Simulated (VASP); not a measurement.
Write the native input for VASP 6.6.1 that does the following.

```
Task                   : single point
Functional             : PBE
Potentials or basis    : VASP PAW PBE potentials, release 64 (Zr_sv)
Cutoff                 : 520 eV
k mesh                 : 16 × 16 × 16
Occupations            : fermi-dirac, width 0.1 eV
Spin                   : no spin polarisation
Dipole correction      : no
Further INCAR settings : ALGO = Normal; EDIFF = 1e-06; NBANDS = 12
```

The structure of Zr lies in POSCAR:

```
Zr
1.0
    2.2910620142      0.0000000000      0.0000000000
    0.0000000000      2.2910620142      0.0000000000
    0.0000000000      0.0000000000      2.2910620142
Zr
1
Direct
    0.0000000000      0.0000000000      0.0000000000
```

This isn't the form of Zr at room conditions, which is hcp.

These files were run (other wordings do the same):

INCAR

```
ALGO = Normal
EDIFF = 1E-6
ENCUT = 520
GGA = PE
ISIF = 2
ISMEAR = -1
LASPH = T
LCHARG = T
LELF = T
LREAL = F
LVHAR = T
LWAVE = F
NBANDS = 12
NELM = 60
PREC = Accurate
SIGMA = 0.1
```

KPOINTS

```
k-points
0
Gamma
  16 16 16
```

Potentials or basis: VASP PAW PBE potentials, release 64 (Zr_sv).

Command:

```bash
$ cat potpaw_PBE.64/Zr_sv/POTCAR > POTCAR
$ mpirun -np 1 vasp_std > vasp.out
```

Results of the run:

| Item | Value |
| --- | --- |
| Pressure | 202.5 GPa |
| Band gap on the k mesh | zero (bands 6 and 7 overlap by 7.41 eV) |

Caveat: the cell stands under pressure.

It took 18 s on 1 thread of Intel(R) Xeon(R) Platinum 8488C (Sapphire Rapids) (shared host), peak memory 0.14 GiB.
